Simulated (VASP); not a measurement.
## BAs: single point with PBEsol

The system is BAs.

```
B As
1.0
     0.00000    2.40963    2.40963
     2.40963    0.00000    2.40963
     2.40963    2.40963    0.00000
B As
1 1
Cartesian
  1.2048 1.2048 1.2048
  0.0000 0.0500 0.0000
```

* Program: VASP 6.6.1
* Task: single point
* Functional: PBEsol
* Potentials or basis: VASP PAW PBE potentials, release 64 (B, As)
* Cutoff: 520 eV
* k mesh: 6 × 6 × 6
* Occupations: gaussian, width 0.1 eV
* Spin: no spin polarisation
* Dipole correction: no
* Further INCAR settings: ALGO = Normal; EDIFF = 1e-07; NBANDS = 11

```
Pressure               : -3.3 GPa
Largest force          : 0.791 eV/Å
Band gap on the k mesh : 0.84 eV, indirect (least direct gap 2.59 eV)
```

Forces on the atoms (eV/Å):
```
B    0.000  0.791  0.000
As   0.000 -0.791  0.000
```

Stress tensor (GPa, compression positive):
```
-3.22  0.00  1.83
 0.00 -3.42  0.00
 1.83  0.00 -3.22
```

Levels at points of the mesh, in eV from the valence-band top:
```csv
k point,band 1,band 2,band 3,band 4,band 5,band 6,band 7,band 8
"(0.00, 0.00, 0.00)",-15.55,-0.69,-0.33,0.00,2.59,2.85,3.13,4.00
"(0.50, 0.00, 0.00)",-12.80,-8.88,-2.34,-1.97,2.10,4.03,4.56,8.25
"(0.00, 0.50, 0.00)",-12.72,-9.10,-2.28,-1.93,2.20,4.14,4.67,8.35
"(0.50, 0.50, 0.00)",-11.50,-8.74,-4.34,-4.34,0.98,1.01,10.75,10.76
"(0.50, 0.00, 0.50)",-11.50,-8.72,-4.46,-4.24,0.85,1.16,10.61,10.89
```

Run time: 27 s on 1 thread of AMD EPYC 7R13 (shared host), peak memory 0.13 GiB.

Caveat: the PAW data sets were made with another functional, which shifts forces and pressure a little. A k mesh can miss the band edges.
